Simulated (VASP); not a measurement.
**NiO: single point with PBE**

The system is NiO.

```
CELL_PARAMETERS angstrom
0.00000 2.03355 2.03355
2.03355 0.00000 2.03355
2.03355 2.03355 0.00000
ATOMIC_POSITIONS crystal
Ni 0.00000 0.00000 0.00000
O 0.50000 0.50000 0.50000
```

* Program: VASP 6.6.1
* Task: single point
* Functional: PBE
* Potentials or basis: VASP PAW PBE potentials, release 64 (Ni, O)
* Cutoff: 520 eV
* k mesh: 10 × 10 × 10
* Occupations: fermi-dirac, width 0.0146 eV
* Spin: collinear spin, ferromagnetic start
* Starting moments: [2.0, 0.0] μB
* Dipole correction: no
* k mesh for the DOS: 15 × 15 × 15
* Occupations for the DOS: tetrahedron
* Further INCAR settings: ALGO = Normal; EDIFF = 1e-06; NBANDS = 19

```json
{
 "Net moment": "1.38 μB per cell",
 "Site moments": "Ni +1.19; O +0.20 μB",
 "Valence electrons inside the program's atomic spheres": "Ni 9.16; O 5.02"
}
```

Levels at points of the mesh, in eV from the Fermi level:
Spin up:
| k point | band 5 | band 6 | band 7 | band 8 | band 9 | band 10 | band 11 | band 12 | band 13 | band 14 |
| --- | --- | --- | --- | --- | --- | --- | --- | --- | --- | --- |
| (0.00, 0.00, 0.00) | -3.02 | -3.02 | -2.76 | -2.76 | -2.76 | 1.92 | 17.99 | 19.49 | 19.49 | 19.49 |
Spin down:
```
           k point  band 3  band 4  band 5  band 6  band 7  band 8  band 9  band 10  band 11  band 12
(0.00, 0.00, 0.00)   -3.11   -3.11   -2.11   -2.11   -2.11   -1.01   -1.01     2.20    17.95    19.67
```

Run time: 54 s on 1 thread of Intel Xeon 8481C (shared host), peak memory 0.19 GiB.

Caveat: a cell with one magnetic atom can't hold antiferromagnetic order, which such compounds often take; semilocal functionals often make such compounds metallic where correlation or magnetic order opens a gap, which also shifts bond lengths.
